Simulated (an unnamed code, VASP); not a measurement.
## Two plane-wave programs on Al3BSb4

Contents of INCAR:

```
SYSTEM = Al3BSb4
  PREC = Accurate
  ENCUT = 500
  EDIFF = 1E-7
  ISMEAR = 0
  SIGMA = 0.1
  LREAL = .FALSE.
  LASPH = .TRUE.
  NELM = 120
  ALGO = Normal
  ISIF = 3
  LWAVE = .FALSE.
  LCHARG = .FALSE.
  GGA = PE
  IBRION = 2
  NSW = 90
  EDIFFG = -0.04
  GGA_COMPAT = .FALSE.
  NELMIN = 4
```

The input KPOINTS:

```
regular mesh
0
G
  4 4 4
  0 0 0
```

File POSCAR:

```
Al3BSb4
1.0
    5.5930087300      0.0000000000      0.0000000000
    0.0000000000      5.5930087300      0.0000000000
    0.0000000000      0.0000000000      5.5930087300
Al B Sb
3 1 4
Direct
    0.5000000000      0.0000000000      0.0000000000
    0.0000000000      0.0000000000      0.5000000000
    0.0000000000      0.5000000000      0.0000000000
    0.5000000000      0.5000000000      0.5000000000
    0.2500000000      0.7500000000      0.2500000000
    0.2500000000      0.2500000000      0.7500000000
    0.7500000000      0.7500000000      0.7500000000
    0.7500000000      0.2500000000      0.2500000000
```

Input for the unnamed code:

```yaml
crystal:
  lattice:
    - [5.59300873, 0.0, 0.0]
    - [0.0, 5.59300873, 0.0]
    - [0.0, 0.0, 5.59300873]
  atoms:
    - { symbol: Al, position: [0.5, 0.0, 0.0] }
    - { symbol: Al, position: [0.0, 0.0, 0.5] }
    - { symbol: Al, position: [0.0, 0.5, 0.0] }
    - { symbol: B, position: [0.5, 0.5, 0.5] }
    - { symbol: Sb, position: [0.25, 0.75, 0.25] }
    - { symbol: Sb, position: [0.25, 0.25, 0.75] }
    - { symbol: Sb, position: [0.75, 0.75, 0.75] }
    - { symbol: Sb, position: [0.75, 0.25, 0.25] }
basis:
  ecutwfc: 420
kpoints:
  mp_grid: { grid: [4, 4, 4] }
hamiltonian:
  xc: pbe
scf:
  occupations: { method: gaussian, width: 0.1 }
  lower_state_search: "off"
output:
  forces: true
  stress: true
  eigenvalues: true
relax:
  adjacent_minimum: "off"
  f_tol: 0.04
  max_steps: 70
  cell: { stress_tol: 0.4 }
```

Alike in both runs: task relaxation of cell and atoms; functional PBE; k mesh 4 × 4 × 4; occupations gaussian, width 0.1 eV; no spin polarisation.

|  | VASP | unnamed code |
| --- | --- | --- |
| version | VASP 6.6.1 | unnamed code |
| potentials or method | VASP PAW PBE potentials, release 64 (Al, B, Sb), cutoff 500 eV | scalar-relativistic, plane waves, PAW |
| valence electrons in the cell | 32 | 72 |

```tsv
	VASP	unnamed code	unnamed code less VASP
gap on the k mesh at the Fermi level, each at its own relaxed structure (eV)	none	none	-
relaxed volume (Å³/atom)	27.03	26.90	-0.132
relaxed cell length with the largest relative difference (Å)	6.002	5.993	-0.0098
```

A gap of «none» marks a metal or a gap that the smearing closes. VASP's potentials hold 32 valence electrons a cell and the unnamed code's 72, so a difference there can come from the potentials and not from the codes.

Neither program's run includes spin-orbit coupling. Noted on VASP's run: the volume moved by over 15 %.

How long it took:

- unnamed code: 36 s of wall time on 1 thread of an Intel Xeon Platinum 8488C (Sapphire Rapids), started by `dft run input.yaml --threads 1 --pin off --max-ram 2560MiB --backend cpu --events-out ev --progress --plain --runs-dir out`.

Each run was timed once on a shared host, so it is rough. The unnamed code's time covers its whole relaxation, of 6 steps. The unnamed code was a development build.
